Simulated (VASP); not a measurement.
Input of a VASP 6.6.1 run:

File INCAR:

```
PREC     = Accurate       # precision mode
ENCUT    = 520            # plane-wave cutoff, eV
EDIFF    = 1E-6           # SCF threshold, eV
ISMEAR   = 0              # smearing method
SIGMA    = 0.15           # smearing width, eV
LREAL    = False          # projectors in reciprocal space
LASPH    = True           # aspherical terms in the spheres
NELM     = 80             # most SCF steps
ALGO     = Normal         # electronic algorithm
ISIF     = 2              # what is computed and relaxed
LWAVE    = False          # write WAVECAR
LCHARG   = False          # write CHGCAR
GGA      = PE             # functional
NBANDS   = 30             # bands
```

The input KPOINTS:

```
Automatic mesh
0
Gamma
  4 4 4
```

Contents of POSCAR:

```
In2Te2O
1.0
    2.1130885063      1.2199922179      9.5691086820
   -2.1130885063      1.2199922179      9.5691086820
    0.0000000000     -2.4399844359      9.5691086820
In Te O
2 2 1
Direct
    0.1672055538      0.1672055538      0.1672055538
    0.6103304544      0.6103304544      0.6103304544
    0.7842129409      0.7842129409      0.7842129409
   -0.0049613063     -0.0049613063     -0.0049613063
    0.2382123571      0.2382123571      0.2382123571
```

Potentials or basis: VASP PAW PBE potentials, release 64 (In_d, Te, O).

Run with:

```bash
$ cat potpaw_PBE.64/In_d/POTCAR potpaw_PBE.64/Te/POTCAR potpaw_PBE.64/O/POTCAR > POTCAR
$ mpirun -np 1 vasp_std > vasp.out
```

Problem. Predict the largest force.

Solution. 0.065 eV/Å.

Problem. Predict the pressure.

Solution. 0.3 GPa.

Forces on the atoms (eV/Å):
```
In   0.000  0.000 -0.065
In   0.000  0.000  0.013
Te   0.000  0.000 -0.010
Te   0.000  0.000  0.001
O    0.000  0.000  0.061
```

Caveat: the k points lie up to 0.43 Å⁻¹ apart.

The PBE single point behind this (5 atoms in its input) needed 14 min (wall time) on one MPI rank of Intel Xeon 8259CL. The host was shared, so the time is rough.
